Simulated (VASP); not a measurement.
Wanted: the native input for a VASP 6.6.1 run.

```yaml
Task: single point
Functional: PBE
Potentials_or_basis: VASP PAW PBE potentials, release 64 (Nb_sv, P)
Cutoff: 500 eV
k_mesh: 6 × 6 × 4
Occupations: gaussian, width 0.1 eV
Spin: no spin polarisation
Dipole_correction: no
Further_INCAR_settings: ALGO = Normal; EDIFF = 1e-06; NBANDS = 16
```

The structure of NbP lies in POSCAR:

```
NbP
1.0
    2.7178545200     -1.5835344100      0.0000000000
    2.7178545200      1.5835344100      0.0000000000
   -0.0032130500      0.0000000000      4.9424901700
Nb P
1 1
Direct
    0.8189215000      0.8189215000      0.0235496800
    0.1810785000      0.1810785000      0.4764503200
```

One way to write it, as run:

INCAR

```
PREC = Accurate
ENCUT = 500
EDIFF = 1E-6
ISMEAR = 0
SIGMA = 0.1
LREAL = False
LASPH = True
NELM = 120
ALGO = Normal
ISIF = 2
LWAVE = False
LCHARG = False
GGA = PE
NBANDS = 16
GGA_COMPAT = False
```

KPOINTS

```
Automatic mesh
0
Gamma
  6 6 4
```

Potentials or basis: VASP PAW PBE potentials, release 64 (Nb_sv, P).

Launch:

```console
$ cat potpaw_PBE.64/Nb_sv/POTCAR potpaw_PBE.64/P/POTCAR > POTCAR
$ mpirun -np 1 vasp_std > vasp.out
```

Results of the run:

| Quantity | Value |
| --- | --- |
| Pressure | -24.1 GPa |
| Largest force | 0.832 eV/Å |
| Band gap on the k mesh | zero (bands 9 and 10 overlap by 1.22 eV) |

Caveat: the k points lie up to 0.38 Å⁻¹ apart, too coarse for converged energies and pressures of a metal.

Run time: 20 s on 1 thread of Intel(R) Xeon(R) Processor (Emerald Rapids) (shared host), peak memory 0.17 GiB.
